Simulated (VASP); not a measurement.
A run of VASP 6.6.1 is set up as follows.

INCAR

```
PREC = Accurate
ENCUT = 600
EDIFF = 1E-6
ISMEAR = 0
SIGMA = 0.2
LREAL = F
LASPH = T
NELM = 120
ALGO = Normal
ISIF = 2
LWAVE = F
LCHARG = F
GGA = PE
NBANDS = 32
GGA_COMPAT = F
```

The input KPOINTS:

```
Automatic mesh
0
Gamma
  4 4 4
```

File POSCAR:

```
SiO3
1.0
    2.4228202034      1.3988158949      4.1054176580
   -2.4228202034      1.3988158949      4.1054176580
    0.0000000000     -2.7976317949      4.1054176562
Si O
2 6
Direct
    0.5000000000      0.5000000000      0.5000000000
    0.0000000000      0.0000000000      0.0000000000
    0.2500000000      0.7502746979      0.7497253021
    0.7502746979      0.7497253021      0.2500000000
    0.7497253021      0.2500000000      0.7502746979
    0.7500000000      0.2497253021      0.2502746979
    0.2497253021      0.2502746979      0.7500000000
    0.2502746979      0.7500000000      0.2497253021
```

Potentials or basis: VASP PAW PBE potentials, release 64 (Si, O).

Command:

```console
$ cat potpaw_PBE.64/Si/POTCAR potpaw_PBE.64/O/POTCAR > POTCAR
$ mpirun -np 1 vasp_std > vasp.out
```

Problem. What does it give for the band gap on the k mesh?

Solution. Zero (bands 22 and 23 overlap by 1.23 eV).

Problem. What does it give for the pressure?

Solution. -0.3 GPa.

Stress tensor (GPa, compression positive):
```
 0.00  0.00  0.00
 0.00  0.00  0.00
 0.00  0.00 -0.77
```

Caveat: the k points lie up to 0.40 Å⁻¹ apart, too coarse for converged energies and pressures of a metal.

Run time: the PBE single point behind this (8 atoms in its input) needed 50 s (wall time) on one MPI rank of Intel Xeon 8481C. The host was shared, so the time is rough.
